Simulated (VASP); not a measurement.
# TaTeS in VASP: a series of runs, part 2 of 2

VASP 6.6.1. Earlier steps stand in the parts before.

## (4) Single point, PBE+D3(BJ) (biaxial strain -0.040, then relaxed in part)

File INCAR:

```
PREC = Accurate ; ENCUT = 400
EDIFF = 1E-6 ; ISMEAR = 0
SIGMA = 0.1 ; LREAL = F
LASPH = T ; NELM = 120
ALGO = Normal ; ISIF = 2
LWAVE = F ; LCHARG = T
LDIPOL = T ; IDIPOL = 3
DIPOL = 0.5 0.5 0.500 ; GGA = PE
IVDW = 12 ; LELF = T
LVHAR = T ; LVACPOTAV = T
NBANDS = 18 ; GGA_COMPAT = F
NELMDL = -8
```

File KPOINTS:

```
Automatic mesh
0
Gamma
  15 15 1
```

File POSCAR:

```
TaTeS
1.0
    3.3464683626      0.0000000000      0.0000000000
   -1.6732341813      2.8981266150      0.0000000000
    0.0000000000      0.0000000000     32.0000000000
Ta S Te
1 1 1
Direct
    0.0000000000      0.0000000000      0.5054893523
    0.3333333333      0.6666666667      0.5518649378
    0.3333333333      0.6666666667      0.4426457098
```

Command:

```sh
cat potpaw_PBE.64/Ta_pv/POTCAR potpaw_PBE.64/S/POTCAR potpaw_PBE.64/Te/POTCAR > POTCAR
mpirun -np 1 vasp_std > vasp.out
```

It took 3.3 min on 1 thread of Intel Xeon 8259CL, shared host; peak memory 0.42 GiB.

The run converged. Its results:

| Property | Result |
| --- | --- |
| Free energy | -21.9022 eV |
| Largest force | 0.021 eV/Å |
| Band gap on the k mesh | zero (an odd number of electrons rules out a gap without spin polarisation) |
| Dispersion energy per atom | -0.352 eV |

Forces in eV/Å, atoms in the order of the input:
```
Ta   0.000  0.000  0.006
S    0.000  0.000  0.015
Te   0.000  0.000 -0.021
```

Levels at points of the mesh, in eV from the Fermi level:
```csv
k point,band 8,band 9,band 10,band 11,band 12,band 13,band 14,band 15
"(0.00, 0.00, 0.00)",-2.58,-2.58,0.00,0.00,0.48,3.30,3.30,3.81
```

Caveat: the cell differs from its parent crystal (biaxial strain -0.040, then relaxed in part); spin-orbit coupling is left out, which moves the levels of the heavy elements; an odd number of electrons without spin polarisation forces a metal; a magnetic or distorted state may lie lower.

## (5) Single point, PBE+D3(BJ) (biaxial strain -0.020, then relaxed in part)

File INCAR:

```
  PREC = Accurate
  ENCUT = 400
  EDIFF = 1E-6
  ISMEAR = 0
  SIGMA = 0.1
  LREAL = False
  LASPH = True
  NELM = 120
  ALGO = Normal
  ISIF = 2
  LWAVE = False
  LCHARG = False
  LDIPOL = True
  IDIPOL = 3
  DIPOL = 0.5 0.5 0.500
  GGA = PE
  IVDW = 12
  NBANDS = 18
  GGA_COMPAT = False
  NELMDL = -8
```

KPOINTS is that of step 4.

File POSCAR:

```
TaTeS
1.0
    3.4161864535      0.0000000000      0.0000000000
   -1.7080932267      2.9585042528      0.0000000000
    0.0000000000      0.0000000000     32.0000000000
Ta S Te
1 1 1
Direct
    0.0000000000      0.0000000000      0.5054552012
    0.3333333333      0.6666666667      0.5508666610
    0.3333333333      0.6666666667      0.4436781377
```

Command:

```sh
cat potpaw_PBE.64/Ta_pv/POTCAR potpaw_PBE.64/S/POTCAR potpaw_PBE.64/Te/POTCAR > POTCAR
mpirun -np 1 vasp_std > vasp.out
```

It took 3.8 min on 1 thread of Intel Xeon 8259CL, shared host; peak memory 0.42 GiB.

It converged, with:

| Item | Value |
| --- | --- |
| Free energy | -22.0062 eV |
| Largest force | 0.020 eV/Å |
| Band gap on the k mesh | zero (an odd number of electrons rules out a gap without spin polarisation) |
| Dispersion energy per atom | -0.339 eV |

Forces on the atoms (eV/Å):
```
Ta   0.000  0.000  0.008
S    0.000  0.000  0.012
Te   0.000  0.000 -0.020
```

Levels at points of the mesh, in eV from the Fermi level:
```tsv
k point	band 9	band 10	band 11	band 12	band 13	band 14
(0.00, 0.00, 0.00)	-2.44	-0.19	-0.19	0.71	3.18	3.18
```

Caveat: the cell differs from its parent crystal (biaxial strain -0.020, then relaxed in part); spin-orbit coupling is left out, which moves the levels of the heavy elements; an odd number of electrons without spin polarisation forces a metal; a magnetic or distorted state may lie lower.

## (6) Single point, PBE+D3(BJ)

File INCAR:

```
PREC = Accurate ; ENCUT = 400
EDIFF = 1E-6 ; ISMEAR = 0
SIGMA = 0.1 ; LREAL = F
LASPH = T ; NELM = 120
ALGO = Normal ; ISIF = 2
LWAVE = F ; LCHARG = F
LDIPOL = T ; IDIPOL = 3
DIPOL = 0.5 0.5 0.500 ; GGA = PE
IVDW = 12 ; NBANDS = 18
GGA_COMPAT = F ; NELMDL = -8
```

File KPOINTS:

```
regular mesh
0
Gamma
  15 15 1
```

File POSCAR:

```
TaTeS
1.0
    3.4859045444      0.0000000000      0.0000000000
   -1.7429522722      3.0188818906      0.0000000000
    0.0000000000      0.0000000000     32.0000000000
Ta S Te
1 1 1
Direct
    0.0000000000      0.0000000000      0.5055031410
    0.3333333333      0.6666666667      0.5500116281
    0.3333333333      0.6666666667      0.4444852308
```

Potentials or basis: VASP PAW PBE potentials, release 64 (Ta_pv, S, Te).

Command:

```sh
cat potpaw_PBE.64/Ta_pv/POTCAR potpaw_PBE.64/S/POTCAR potpaw_PBE.64/Te/POTCAR > POTCAR
mpirun -np 1 vasp_std > vasp.out
```

OUTCAR:

```text
PREC = Accurate
   ENCUT = 400
   EDIFF = 1E-6
   ISMEAR = 0
   LREAL = F
   LASPH = T
   NELM = 120
   ISIF = 2
   GGA = PE
   IVDW = 12
   NELMDL = -8
 IVDW          = 12

 ion  position               nearest neighbor table
   1  0.000  0.000  0.506-   2 2.47   2 2.47   2 2.47   3 2.80   3 2.80   3 2.80
   2  0.333  0.667  0.550-   1 2.47   1 2.47   1 2.47
   3  0.333  0.667  0.444-   1 2.80   1 2.80   1 2.80

  LATTYP: Found a hexagonal cell.
 ALAT       =     3.4859045444
 C/A-ratio  =     9.1798268118

  Lattice vectors:

 A1 = (   3.4859045444,   0.0000000000,   0.0000000000)
 A2 = (  -1.7429522722,   3.0188818906,   0.0000000000)
 A3 = (   0.0000000000,   0.0000000000,  32.0000000000)

Analysis of symmetry for initial positions (statically):
=====================================================================
 Subroutine PRICEL returns:
 Original cell was already a primitive cell.

 Routine SETGRP: Setting up the symmetry group for a
 hexagonal supercell.

 Subroutine GETGRP returns: Found  6 space group operations
 (whereof  6 operations were pure point group operations)
 out of a pool of 24 trial point group operations.

[... 171 lines left out ...]
 fundamental gap:      0.0601472337
 Fermi energy:        -2.8594567142

 k-point     1 :       0.0000    0.0000    0.0000
  band No.  band energies     occupation
      1     -37.5527      2.00000
      2     -37.4850      2.00000
      3     -37.4850      2.00000
      4     -16.6452      2.00000
      5     -14.9356      2.00000
      6      -8.4240      2.00000
[... 481 lines left out ...]
      5     -13.1299      2.00000
      6      -8.2023      2.00000
[... 10 lines left out ...]
     17       2.5308      0.00000
     18       4.2151      0.00000

 [... further k-points ...]

------------------------ aborting loop because EDIFF is reached ----------------------------------------

 vacuum level on the upper side and lower side of the slab       (xc-potential included)         0.288        -0.302

 Edisp (eV)   -0.98104

 E8    (eV) :    -0.4739

  FORCE on cell =-STRESS in cart. coord.  units (eV):
  Direction    XX          YY          ZZ          XY          YZ          ZX
  --------------------------------------------------------------------------------------
  -------------------------------------------------------------------------------------
  Total      -0.00315    -0.00315     0.03582     0.00000     0.00000     0.00000
  in kB      -0.01499    -0.01499     0.17042     0.00000     0.00000     0.00000
  external pressure =        0.05 kB  Pullay stress =        0.00 kB

 VOLUME and BASIS-vectors are now :
 -----------------------------------------------------------------------------
  energy-cutoff  :      400.00
  volume of cell :      336.75
      direct lattice vectors                 reciprocal lattice vectors
     3.485904544  0.000000000  0.000000000     0.286869588  0.165624234  0.000000000
    -1.742952272  3.018881891  0.000000000     0.000000000  0.331248468  0.000000000
     0.000000000  0.000000000 32.000000000     0.000000000  0.000000000  0.031250000

 POSITION                                       TOTAL-FORCE (eV/Angst)
 -----------------------------------------------------------------------------------
      0.00000      0.00000     16.17610        -0.000000      0.000000      0.006308
     -0.00000      2.01259     17.60037        -0.000000     -0.000000      0.013404
     -0.00000      2.01259     14.22353         0.000000     -0.000000     -0.019711
 -----------------------------------------------------------------------------------
    total drift:                                0.000000     -0.000000     -0.000450

  FREE ENERGIE OF THE ION-ELECTRON SYSTEM (eV)
  ---------------------------------------------------
  free  energy   TOTEN  =       -22.0402764969 eV

  energy  without entropy=      -22.0214056254  energy(sigma->0) =      -22.03084106

 vacuum level on the upper side and lower side of the slab         2.529         1.928
```

Run time: 3.5 min. Hardware: 1 thread of Intel Xeon 8259CL, shared host; peak memory 0.41 GiB.

Results:

* Free energy: -22.0403 eV
* Largest force: 0.020 eV/Å
* Band gap on the k mesh: zero (an odd number of electrons rules out a gap without spin polarisation)
* Dispersion energy per atom: -0.327 eV

Forces on the atoms (eV/Å):
```
Ta   0.000  0.000  0.006
S    0.000  0.000  0.013
Te   0.000  0.000 -0.020
```

Caveat: spin-orbit coupling is left out, which moves the levels of the heavy elements; an odd number of electrons without spin polarisation forces a metal; a magnetic or distorted state may lie lower.

## (7) Summary

```tsv
cell	k mesh	gap on the mesh (eV)	largest force (eV/Å)
a = 3.486, b = 3.486, c = 32.000 Å, angles 90.0, 90.0, 120.0°, 3 atoms, atomic positions A	6 × 6 × 1	none	0.02
a = 3.754, b = 3.754, c = 32.000 Å, angles 90.0, 90.0, 120.0°, 3 atoms, atomic positions B	6 × 6 × 1	none	3.42
a = 3.346, b = 3.346, c = 32.000 Å, angles 90.0, 90.0, 120.0°, 3 atoms, atomic positions C	15 × 15 × 1	none	0.02
a = 3.416, b = 3.416, c = 32.000 Å, angles 90.0, 90.0, 120.0°, 3 atoms, atomic positions D	15 × 15 × 1	none	0.02
a = 3.486, b = 3.486, c = 32.000 Å, angles 90.0, 90.0, 120.0°, 3 atoms, atomic positions E	15 × 15 × 1	none	0.02
```

Alike in all rows: task single point; level PBE+D3(BJ); potentials or basis VASP PAW PBE potentials, release 64 (Ta_pv, S, Te); no spin polarisation; cutoff (eV) 400; smearing gaussian 0.1 eV.

Caveats: spin-orbit coupling is left out, which moves the levels of the heavy elements; an odd number of electrons without spin polarisation forces a metal; a magnetic or distorted state may lie lower.

Absolute energies hang on the potentials; compare differences alone.

The gap in the log of VASP goes by the Fermi energy; the results here count the filled bands.